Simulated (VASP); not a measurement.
Input of a VASP 6.6.1 run:

Contents of INCAR:

```
SYSTEM = KF
PREC = Accurate
ENCUT = 600
EDIFF = 1E-6
ISMEAR = 0
SIGMA = 0.01
LREAL = .FALSE.
LASPH = .TRUE.
NELM = 120
ALGO = Normal
ISIF = 2
LWAVE = .FALSE.
LCHARG = .TRUE.
GGA = PE
LELF = .TRUE.
LVHAR = .TRUE.
NBANDS = 15
GGA_COMPAT = .FALSE.
```

The input KPOINTS:

```
Automatic mesh
0
G
  4 4 4
  0 0 0
```

File POSCAR:

```
KF
1.0
    0.0000000000      2.9354014298      2.9354014298
    2.9354014298      0.0000000000      2.9354014298
    2.9354014298      2.9354014298      0.0000000000
K F
1 1
Direct
    0.0000000000      0.0000000000      0.0000000000
    0.2500000000      0.2500000000      0.2500000000
```

Potentials or basis: VASP PAW PBE potentials, release 64 (K_sv, F).

Command:

```sh
$ cat potpaw_PBE.64/K_sv/POTCAR potpaw_PBE.64/F/POTCAR > POTCAR
$ mpirun -np 1 vasp_std > vasp.out
```

What does it give for the pressure?

0.9 GPa.

Predict the band gap on the k mesh.

5.16 eV, indirect (least direct gap 5.37 eV).

Caveat: the k points lie up to 0.46 Å⁻¹ apart. A k mesh can miss the band edges.

The PBE single point behind this (2 atoms in its input) needed 14 s on one MPI rank of Intel Xeon 8259CL. The host was shared with other jobs, which can slow a run.
